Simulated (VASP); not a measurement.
# IrS in VASP: notebook

IrS is run at these levels: PBE; tasks: single point.

All numbers are computed with VASP 6.6.1; they aren't measurements. Logs are shortened: lines on timing, memory, paths and dates and some standing lists are left out, and cuts for length are marked.

## Step 1: The cell of the first run

The structure is tetragonal, space group I-4m2 (No. 119). Conventional cell: a = 3.729 Å, b = 3.729 Å, c = 5.168 Å, α = 90.00°, β = 90.00°, γ = 90.00°. Ir (site symmetry -4m2) has 4 S at 2.27 Å within 3.0 Å. Within 3.0 Å of S (site symmetry -4m2) lie 4 Ir at 2.27 Å.

## Step 2: Single point, PBE

INCAR reads:

```
SYSTEM = IrS
PREC = Accurate ; ENCUT = 520
EDIFF = 1E-6 ; ISMEAR = 0
SIGMA = 0.05 ; LREAL = .FALSE.
LASPH = .TRUE. ; NELM = 80
ALGO = Normal ; ISIF = 2
LWAVE = .FALSE. ; LCHARG = .FALSE.
GGA = PE ; NBANDS = 14
```

KPOINTS reads:

```
Automatic mesh
0
G
  10 10 10
  0 0 0
```

POSCAR reads:

```
IrS
1.0
    0.0000000000      2.6364931245      2.5837632620
    2.6364931245      0.0000000000      2.5837632620
    2.6364931245      2.6364931245      0.0000000000
Ir S
1 1
Direct
    0.0000000000      0.0000000000      0.0000000000
    0.2500000000      0.2500000000      0.2500000000
```

Potentials or basis: VASP PAW PBE potentials, release 64 (Ir, S).

Launch:

```
$ cat potpaw_PBE.64/Ir/POTCAR potpaw_PBE.64/S/POTCAR > POTCAR
$ mpirun -np 1 vasp_std > vasp.out
```

OUTCAR:

```text
SYSTEM = IrS
   PREC = Accurate
   ENCUT = 520
   EDIFF = 1E-6
   ISMEAR = 0
   LREAL = .FALSE.
   LASPH = .TRUE.
   NELM = 80
   ISIF = 2
   GGA = PE

 ion  position               nearest neighbor table
   1  0.000  0.000  0.000-   2 2.27   2 2.27   2 2.27   2 2.27
   2  0.250  0.250  0.250-   1 2.27   1 2.27   1 2.27   1 2.27

  LATTYP: Found a body centered tetragonal cell.
 ALAT       =     3.7285643338
 C/A-ratio  =     1.3859292911

  Lattice vectors:

 A1 = (   0.0000000000,  -2.6364931245,  -2.5837632620)
 A2 = (   0.0000000000,   2.6364931245,  -2.5837632620)
 A3 = (   2.6364931245,   0.0000000000,   2.5837632620)

Analysis of symmetry for initial positions (statically):
=====================================================================
 Subroutine PRICEL returns:
 Original cell was already a primitive cell.

 Routine SETGRP: Setting up the symmetry group for a
 body centered tetragonal supercell.

 Subroutine GETGRP returns: Found  8 space group operations
 (whereof  8 operations were pure point group operations)
 out of a pool of 16 trial point group operations.

The static configuration has the point symmetry D_2d.

Analysis of symmetry for dynamics (positions and initial velocities):
=====================================================================
 Subroutine PRICEL returns:
 Original cell was already a primitive cell.

 Routine SETGRP: Setting up the symmetry group for a
 body centered tetragonal supercell.

 Subroutine GETGRP returns: Found  8 space group operations
 (whereof  8 operations were pure point group operations)
 out of a pool of 16 trial point group operations.

The dynamic configuration has the point symmetry D_2d.

 Subroutine INISYM returns: Found  8 space group operations
 (whereof  8 operations are pure point group operations),
 and found     1 'primitive' translations

----------------------------------------------------------------------------------------

                                     Primitive cell

  volume of cell :      35.9200

  direct lattice vectors                    reciprocal lattice vectors
     0.000000000  2.636493124  2.583763262    -0.189645858  0.189645858  0.193516181
     2.636493124  0.000000000  2.583763262     0.189645858 -0.189645858  0.193516181
     2.636493124  2.636493124  0.000000000     0.189645858  0.189645858 -0.193516181

  length of vectors
     3.691466997  3.691466997  3.728564334     0.330725891  0.330725891  0.330725891

  position of ions in fractional coordinates (direct lattice)
     0.000000000  0.000000000  0.000000000
[... 90 lines left out ...]
   NUPDOWN=      -1.0000    fix difference up-down
   EMIN   =  10.00;   EMAX   =-10.00  energy-range for DOS
   EFERMI =   0.00;   METHOD = LEGACY
   ISMEAR =     0;   SIGMA  =   0.05  broadening in eV -4-tet -1-fermi 0-gaus
   EFERMI_NEDOS =   21; number of points for ismear=-14 and -15
   IALGO  =     38    algorithm
   IMIX   =      4    mixing-type and parameters
     AMIX     =   0.40;   BMIX     =  1.00
     AMIX_MAG =   1.60;   BMIX_MAG =  1.00
  volume/ion in A,a.u.               =      17.96       121.20
  Fermi-wavevector in a.u.,A,eV,Ry     =   1.223658  2.312378 20.372520  1.497338
  Thomas-Fermi vector in A             =   2.358761
   LORBIT       =      0    0 simple, 1 ext, 2 COOP (PROOUT), +10 PAW based schemes
   GGA     = PE    functional components
   LHFCALC =     F    Hartree Fock is set to
   AEXX    =    0.0000 exact exchange contribution
   IVDW    =     0    specifies the selected vdW correction
   LEPSILON=     F    determine dielectric tensor
   LRPA    =     F    only Hartree local field effects (RPA)
 non-spin polarized calculation
 Gauss-broadening in eV      SIGMA  =   0.05
  energy-cutoff  :      520.00
  volume of cell :       35.92
 maximum number of plane-waves:       982
   NGX = 13   NGY = 13   NGZ = 13

 number of electron      15.0000000 magnetization

 Free energy of the ion-electron system (eV)
  ---------------------------------------------------
  ext. energy  EPLUGINS =         0.00000000
  ---------------------------------------------------
  free energy    TOTEN  =       -12.74799016 eV

  energy without entropy =      -12.74599280  energy(sigma->0) =      -12.74699148

 E-fermi :   7.2675     XC(G=0): -11.1243

 val. band max:        7.2523222919   @ k =   0.5000   0.1000   0.4000
 cond. band min:       7.2690475315   @ k =  -0.4000   0.4000   0.1000
 fundamental gap:      0.0167252395
 Fermi energy:         7.2674831718

 k-point     1 :       0.0000    0.0000    0.0000
  band No.  band energies     occupation
      1      -8.9862      2.00000
      2       0.2013      2.00000
      3       0.2013      2.00000
      4       0.2231      2.00000
      5       4.1729      2.00000
      6       4.3162      2.00000
      7       8.1786      0.00000
      8      10.2715      0.00000
      9      10.2715      0.00000
     10      10.3537      0.00000
     11      14.1969      0.00000
     12      14.1969      0.00000
     13      14.3537      0.00000
     14      20.4487      0.00000
[... 377 lines left out ...]
      1      -7.9206      2.00000
      2      -0.7374      2.00000
      3       1.1064      2.00000
      4       1.1530      2.00000
      5       3.5599      2.00000
      6       4.8811      2.00000
      7       5.9844      2.00000
      8       6.9996      2.00000
      9       7.4707      0.00000
     10      12.1943      0.00000
     11      13.2633      0.00000
     12      16.4174      0.00000
     13      17.0905      0.00000
     14      18.4749      0.00000

 [... further k-points ...]

------------------------ aborting loop because EDIFF is reached ----------------------------------------

  FORCE on cell =-STRESS in cart. coord.  units (eV):
  Direction    XX          YY          ZZ          XY          YZ          ZX
  --------------------------------------------------------------------------------------
  -------------------------------------------------------------------------------------
  Total        0.8779586      0.8779586      0.7857357      0.0000000      0.0000000      0.0000000
  in kB       39.1605350     39.1605350     35.0470167      0.0000000      0.0000000      0.0000000
  external PRESSURE =      37.7893622 kB  Pullay stress =       0.0000000 kB

 VOLUME and BASIS-vectors are now :
 -----------------------------------------------------------------------------
  energy-cutoff  :      520.00
  volume of cell :       35.92
      direct lattice vectors                 reciprocal lattice vectors
     0.000000000  2.636493124  2.583763262    -0.189645858  0.189645858  0.193516181
     2.636493124  0.000000000  2.583763262     0.189645858 -0.189645858  0.193516181
     2.636493124  2.636493124  0.000000000     0.189645858  0.189645858 -0.193516181

 POSITION                                       TOTAL-FORCE (eV/Angst)
 -----------------------------------------------------------------------------------
      0.00000      0.00000      0.00000         0.000000      0.000000      0.000000
      1.31825      1.31825      1.29188        -0.000000     -0.000000     -0.000000
 -----------------------------------------------------------------------------------
    total drift:                                0.000000      0.000000     -0.000000

  FREE ENERGIE OF THE ION-ELECTRON SYSTEM (eV)
  ---------------------------------------------------
  free  energy   TOTEN  =       -12.7479901597 eV

  energy  without entropy=      -12.7459927973  energy(sigma->0) =      -12.74699148
```

Wall time 20 s (1 thread of Intel Xeon 6975P-C (Granite Rapids), shared host); peak memory 0.19 GiB.

Results:

| Quantity | Value |
| --- | --- |
| Free energy | -12.7480 eV |
| Pressure | 3.8 GPa |
| Band gap on the k mesh | zero (an odd number of electrons rules out a gap without spin polarisation) |

Caveat: the cell stands under pressure; spin-orbit coupling is left out, which moves the levels of the heavy elements.

## Step 3: Single point, PBE

This run uses another cell than the first one, of 18.69 Å³/atom.

INCAR reads:

```
SYSTEM = IrS
ALGO = Normal
EDIFF = 1E-6
ENCUT = 520
GGA = PE
ISIF = 2
ISMEAR = 0
LASPH = .True.
LCHARG = .False.
LREAL = .False.
LWAVE = .False.
NBANDS = 14
NELM = 60
PREC = Accurate
SIGMA = 0.05
```

KPOINTS reads:

```
k-points
0
Gamma
  10 10 10
  0 0 0
```

POSCAR reads:

```
IrS
1.0
    0.0000000000      2.6892229870      2.6364931245
    2.6364931245      0.0000000000      2.6364931245
    2.6364931245      2.6892229870      0.0000000000
Ir S
1 1
Direct
    0.0000000000      0.0000000000      0.0000000000
    0.2500000000      0.2500000000      0.2500000000
```

Potentials or basis: VASP PAW PBE potentials, release 64 (Ir, S).

Launch:

```
$ cat potpaw_PBE.64/Ir/POTCAR potpaw_PBE.64/S/POTCAR > POTCAR
$ mpirun -np 1 vasp_std > vasp.out
```

Run time: 20 s. Hardware: 1 thread of Intel Xeon 6975P-C (Granite Rapids), shared host; peak memory 0.19 GiB.

It converged, with:

```yaml
Free_energy: -12.7535 eV
Pressure: -2.5 GPa
Band_gap_on_the_k_mesh: zero (an odd number of electrons rules out a gap without spin polarisation)
```

Stress tensor (GPa, compression positive):
```
-2.56  0.00  0.00
 0.00 -2.30  0.00
 0.00  0.00 -2.56
```

Levels at points of the mesh, in eV from the Fermi level:
| k point | band 4 | band 5 | band 6 | band 7 | band 8 | band 9 | band 10 | band 11 | band 12 | band 13 |
| --- | --- | --- | --- | --- | --- | --- | --- | --- | --- | --- |
| (0.00, 0.00, 0.00) | -6.74 | -2.89 | -2.75 | 0.84 | 2.83 | 2.92 | 2.92 | 6.84 | 6.97 | 6.97 |
| (0.50, 0.00, 0.00) | -6.27 | -2.49 | -2.49 | -2.24 | 0.77 | 0.81 | 3.16 | 8.20 | 8.38 | 8.49 |
| (0.50, 0.50, 0.00) | -5.36 | -3.19 | -2.32 | -1.98 | -1.19 | -1.11 | 5.54 | 6.18 | 10.00 | 10.65 |
| (0.50, 0.00, 0.50) | -5.35 | -3.28 | -2.40 | -1.97 | -1.18 | -1.18 | 5.67 | 6.32 | 9.69 | 10.75 |

Caveat: spin-orbit coupling is left out, which moves the levels of the heavy elements.

## Step 4: Single point, PBE (atom 1 (Ir) moved 0.12 Å along z)

INCAR reads:

```
ALGO = Normal
EDIFF = 1E-7
ENCUT = 520
GGA = PE
ISIF = 2
ISMEAR = 0
LASPH = True
LCHARG = False
LREAL = False
LWAVE = False
NBANDS = 14
NELM = 60
PREC = Accurate
SIGMA = 0.05
```

KPOINTS reads:

```
k-points
0
Gamma
  10 10 10
```

POSCAR reads:

```
IrS
1.0
    0.0000000000      2.6364931245      2.6364931245
    2.6364931245      0.0000000000      2.6364931245
    2.6364931245      2.6364931245      0.0000000000
Ir S
1 1
Direct
    0.0227575029      0.0227575029     -0.0227575029
    0.2500000000      0.2500000000      0.2500000000
```

Launch:

```
$ cat potpaw_PBE.64/Ir/POTCAR potpaw_PBE.64/S/POTCAR > POTCAR
$ mpirun -np 1 vasp_std > vasp.out
```

Wall time 35 s (1 thread of Intel Xeon 6975P-C (Granite Rapids), shared host); peak memory 0.22 GiB.

Results (log left out):

* Free energy: -12.6716 eV
* Pressure: 1.8 GPa
* Largest force: 1.332 eV/Å
* Band gap on the k mesh: zero (an odd number of electrons rules out a gap without spin polarisation)

Forces in eV/Å, atoms in the order of the input:
```
Ir   0.000  0.000 -1.332
S    0.000  0.000  1.332
```

Stress tensor (GPa, compression positive):
```
2.37 6.52 0.00
6.52 2.37 0.00
0.00 0.00 0.55
```

Levels at points of the mesh, in eV from the Fermi level:
| k point | band 3 | band 4 | band 5 | band 6 | band 7 | band 8 | band 9 | band 10 | band 11 | band 12 |
| --- | --- | --- | --- | --- | --- | --- | --- | --- | --- | --- |
| (0.00, 0.00, 0.00) | -6.90 | -6.58 | -2.92 | -2.85 | 0.81 | 2.45 | 3.17 | 3.43 | 6.83 | 7.02 |
| (0.50, 0.00, 0.00) | -6.65 | -6.59 | -2.65 | -2.40 | -1.97 | 1.02 | 1.29 | 3.12 | 8.10 | 8.15 |
| (0.00, 0.00, 0.50) | -6.23 | -6.17 | -2.84 | -2.51 | -2.47 | 0.31 | 0.70 | 3.36 | 8.21 | 8.62 |
| (0.50, 0.50, 0.00) | -5.86 | -5.08 | -3.34 | -2.30 | -2.07 | -1.47 | -0.86 | 5.67 | 6.35 | 10.11 |
| (0.00, 0.50, 0.50) | -5.60 | -5.43 | -3.34 | -2.28 | -2.09 | -1.22 | -1.13 | 5.64 | 6.30 | 10.06 |

Caveat: the cell differs from its parent crystal (atom 1 (Ir) moved 0.12 Å along z); spin-orbit coupling is left out, which moves the levels of the heavy elements; forces of over 1 eV/Å act on the atoms, so gaps and moduli don't describe the material at rest.

## Step 5: The runs side by side

```csv
cell,gap on the mesh (eV),pressure (GPa)
"a = 3.691, b = 3.691, c = 3.729 Å, angles 59.7, 59.7, 60.7°, 2 atoms, atomic positions A",none,3.8
"a = 3.766, b = 3.729 Å, angles 60.3, 59.3, 60.3°, 2 atoms, atomic positions A",none,-2.5
"a = 3.729 Å, angles 60.0°, 2 atoms, atomic positions B",none,1.8
```

Alike in all rows: task single point; level PBE; potentials or basis VASP PAW PBE potentials, release 64 (Ir, S); no spin polarisation; k mesh 10 × 10 × 10; cutoff (eV) 520; smearing gaussian 0.05 eV.

Caveats: spin-orbit coupling is left out, which moves the levels of the heavy elements; the cell stands under pressure (at least some runs); forces of over 1 eV/Å act on the atoms, so gaps and moduli don't describe the material at rest (at least some runs).

Total energies depend on the potentials used, so only differences within one code and one set of settings carry meaning.

The gap in the log of VASP goes by the Fermi energy; the results here count the filled bands.